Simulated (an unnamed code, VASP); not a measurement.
## GaSb in VASP and in the unnamed code

```
Sb Ga
1.0
     0.00000    3.03847    3.03847
     3.03847    0.00000    3.03847
     3.03847    3.03847    0.00000
Sb Ga
1 1
Cartesian
  4.5577 4.5577 4.5577
  0.0000 0.0000 0.0000
```

Alike in both runs: task single point; functional r2SCAN0; k mesh 4 × 4 × 4; occupations fermi-dirac, width 0.05 eV; no spin polarisation.

|  | VASP | unnamed code |
| --- | --- | --- |
| version | VASP 6.6.1 | unnamed code |
| potentials or method | VASP PAW PBE potentials, release 64 (Sb, Ga_d) | unnamed-code PAW |
| plane-wave cutoff (eV) | 520 | 500 |
| valence electrons in the cell | 18 | 28 |

```tsv
	VASP	unnamed code	unnamed code less VASP
gap on the k mesh at the Fermi level (eV)	1.99	1.91	-0.080
least direct gap on the mesh (eV)	1.99	1.91	-0.080
pressure (GPa)	0.1	0.8	+0.67
```

VASP's potentials were made for PBE, not for r2SCAN0. VASP's potentials hold 18 valence electrons a cell and the unnamed code's 28, so a difference there can come from the potentials and not from the codes.

The k mesh is coarse, so the values compare programs but aren't converged. Spin-orbit coupling is off throughout.

Time and hardware:

|  | VASP | unnamed code |
| --- | --- | --- |
| wall time | not given | 16 s |
| run on | 1 core | 2 threads |
| processor | AMD EPYC 9R45 (Zen 5) | Intel Xeon at 2.6 GHz (Ice Lake) |
| launch command | `mpirun -np 1 vasp_std > vasp.out` | `dft run input.yaml --threads 2 --pin off --max-ram 5632MiB --backend cpu --events-out ev --progress --plain --runs-dir out` |

Each run was timed once on a shared host, so it is rough. A run may also have computed things that aren't shown. The unnamed code was a development build. These times show the scale of the cost.
